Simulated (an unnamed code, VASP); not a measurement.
# Two plane-wave programs on InSe

The input INCAR:

```
ALGO     = Normal         # electronic algorithm
EDIFF    = 1E-6           # SCF threshold, eV
ENCUT    = 520            # plane-wave cutoff, eV
GGA      = PE             # functional
ISIF     = 2              # what is computed and relaxed
ISMEAR   = -1             # smearing method
LASPH    = T              # aspherical terms in the spheres
LCHARG   = F              # write CHGCAR
LREAL    = F              # projectors in reciprocal space
LWAVE    = F              # write WAVECAR
NBANDS   = 48             # bands
NELM     = 80             # most SCF steps
PREC     = Accurate       # precision mode
SIGMA    = 0.02           # smearing width, eV
```

The input KPOINTS:

```
k-points
0
Gamma
  12 12 2
```

File POSCAR:

```
InSe
1.0
    4.0203956407      0.0000000000      0.0000000000
   -2.0101978204      3.4817647581      0.0000000000
    0.0000000000      0.0000000000     16.8352962886
In Se
4 4
Direct
    0.0000000000      0.0000000000      0.5827254373
    0.0000000000      0.0000000000      0.4172745627
    0.3333333333      0.6666666667      0.9172742579
    0.3333333333      0.6666666667      0.0827257421
    0.6666666667      0.3333333333      0.8420143401
    0.6666666667      0.3333333333      0.1579856599
    0.3333333333      0.6666666667      0.6579484744
    0.3333333333      0.6666666667      0.3420515256
```

Input for the unnamed code:

```yaml
crystal:
  lattice:
    - [4.0203956407, 0.0, 0.0]
    - [-2.0101978204, 3.4817647581, 0.0]
    - [0.0, 0.0, 16.8352962886]
  atoms:
    - { symbol: In, position: [0.0, 0.0, 0.5827254373] }
    - { symbol: In, position: [0.0, 0.0, 0.4172745627] }
    - { symbol: In, position: [0.3333333333, 0.6666666667, 0.9172742579] }
    - { symbol: In, position: [0.3333333333, 0.6666666667, 0.0827257421] }
    - { symbol: Se, position: [0.6666666667, 0.3333333333, 0.8420143401] }
    - { symbol: Se, position: [0.6666666667, 0.3333333333, 0.1579856599] }
    - { symbol: Se, position: [0.3333333333, 0.6666666667, 0.6579484744] }
    - { symbol: Se, position: [0.3333333333, 0.6666666667, 0.3420515256] }
kpoints:
  mp_grid: { grid: [12, 12, 2] }
  band_path:
    path:
      - [[0.0, 0.0, 0.0], [0.5, 1.873627465219e-17, -7.046423138274e-19], [0.3333333333333, 0.3333333333333, -4.697615425516e-19], [0.0, 0.0, 0.0], [-2.016456418797e-36, 6.402765784583e-38, 0.5], [0.5, 1.874640939855e-17, 0.5], [0.3333333333333, 0.3333333333333, 0.5], [-2.016456418797e-36, 6.402765784583e-38, 0.5]]
      - [[0.5, 1.874640939855e-17, 0.5], [0.5, 1.873627465219e-17, -7.046423138274e-19]]
      - [[0.3333333333333, 0.3333333333333, 0.5], [0.3333333333333, 0.3333333333333, -4.697615425516e-19]]
    npoints: 10
hamiltonian:
  xc: pbe
scf:
  occupations: { method: fermi_dirac, width: 0.02 }
  n_extra_bands: 6
output:
  forces: true
  stress: true
  eigenvalues: true
```

Alike in both runs: task single point; functional PBE; k mesh 12 × 12 × 2; occupations fermi-dirac, width 0.02 eV; no spin polarisation.

|  | VASP | unnamed code |
| --- | --- | --- |
| version | VASP 6.6.1 | unnamed code |
| potentials or method | VASP PAW PBE potentials, release 64 (In_d, Se) | plane waves, PAW |
| plane-wave cutoff (eV) | 520 | 420 |
| valence electrons in the cell | 76 | 116 |

```csv
,VASP,unnamed code,unnamed code less VASP
pressure (GPa),2.5,2.4,-0.04
"traceless stress, the component that is largest in VASP (GPa)",-0.07,-0.07,+0.006
rms of the force components (eV/Å),0.101,0.092,-0.0086
```

Atom by atom the forces differ by 0.009 eV/Å (rms over components). With one functional, cell and mesh, what is left measures potentials, basis and numerics. VASP's potentials hold 76 valence electrons a cell and the unnamed code's 116, so a difference there can come from the potentials and not from the codes.

How long it took:

- unnamed code: 35 s of wall time on 4 threads of an Arm Neoverse V1, started by `dft run input.yaml --threads 4 --pin off --max-ram 5529MiB --backend cpu --events-out ev --progress --plain --runs-dir out`.

Each run was timed once on a shared host, so it is rough. A run may also have computed things that aren't shown. The unnamed code was a development build.
